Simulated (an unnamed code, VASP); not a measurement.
**CoO in VASP and in the unnamed code**

File INCAR:

```
SYSTEM = CoO
PREC = Accurate ; ENCUT = 700
EDIFF = 1E-7 ; ISMEAR = 0
SIGMA = 0.1 ; LREAL = .FALSE.
LASPH = .TRUE. ; NELM = 200
ALGO = Normal ; ISIF = 3
LWAVE = .FALSE. ; LCHARG = .FALSE.
ISPIN = 2 ; MAGMOM = 2.75 0.25
LORBIT = 11 ; LMAXMIX = 4
LDAU = .TRUE. ; LDAUTYPE = 2
LDAUL = 2 -1 ; LDAUU = 3.32 0
LDAUJ = 0 0 ; LDAUPRINT = 1
GGA = PE ; IBRION = 2
NSW = 100 ; EDIFFG = -0.005
GGA_COMPAT = .FALSE. ; NELMIN = 4
```

KPOINTS

```
regular mesh
0
G
  16 16 16
  0 0 0
```

Contents of POSCAR:

```
CoO
1.0
    0.0000000000      2.1315000000      2.1315000000
    2.1315000000      0.0000000000      2.1315000000
    2.1315000000      2.1315000000      0.0000000000
Co O
1 1
Direct
    0.0000000000      0.0000000000      0.0000000000
    0.5000000000      0.5000000000      0.5000000000
```

Input for the unnamed code:

```yaml
crystal:
  lattice:
    - [0.0, 2.1315, 2.1315]
    - [2.1315, 0.0, 2.1315]
    - [2.1315, 2.1315, 0.0]
  atoms:
    - { symbol: Co, position: [0.0, 0.0, 0.0], spin: 2.75 }
    - { symbol: O, position: [0.5, 0.5, 0.5], spin: 0.25 }
basis:
  ecutwfc: 420
kpoints:
  mp_grid: { grid: [16, 16, 16] }
hamiltonian:
  xc: pbe
  hubbard: { sites: [{ species: Co, l: d, u_eff: 3.32 }] }
scf:
  occupations: { method: gaussian, width: 0.1 }
output:
  forces: true
  stress: true
  eigenvalues: true
  populations: true
magnetization:
  spin_polarized: true
relax:
  adjacent_minimum: "off"
  f_tol: 0.005
  max_steps: 80
  cell: { stress_tol: 0.05 }
```

Alike in both runs: task relaxation of cell and atoms; functional PBE; k mesh 16 × 16 × 16; occupations gaussian, width 0.1 eV; collinear spin; Hubbard terms Co d U = 3.32 eV.

```csv
,VASP,unnamed code
version,VASP 6.6.1,unnamed code
potentials or method,"VASP PAW PBE potentials, release 64 (Co_sv, O)","scalar-relativistic, plane waves, PAW"
plane-wave cutoff (eV),700,420
valence electrons in the cell,23,23
```

```tsv
	VASP	unnamed code	unnamed code less VASP
gap on the k mesh at the Fermi level, each at its own relaxed structure (eV)	none	none	-
net moment per atom (μB)	1.50	1.46	-0.044
size of the moment on the site where the two differ most (μB)	2.69	2.54	-0.151
relaxed volume (Å³/atom)	9.64	9.74	+0.100
relaxed length of the cell vector where the two differ most in proportion (Å)	3.010	3.020	+0.0104
```

Site moments also hang on the region over which each program counts them. The programs project onto different local orbitals, so the same U acts differently, and such runs can settle in different states. A gap of «none» marks a metal or a gap that the smearing closes. The unnamed code's warnings: filled band counts differ across k points.

Cost of the runs:

- unnamed code: 12 s of wall time on 2 threads of an Intel Xeon 6975P-C (Granite Rapids), started by `dft run input.yaml --threads 2 --pin off --max-ram 5120MiB --backend cpu --events-out ev --progress --plain --runs-dir out`.

Each run was timed once on a host shared with other jobs, which can slow it. The unnamed code's time covers its whole relaxation, of 4 steps. The unnamed code was a development build.
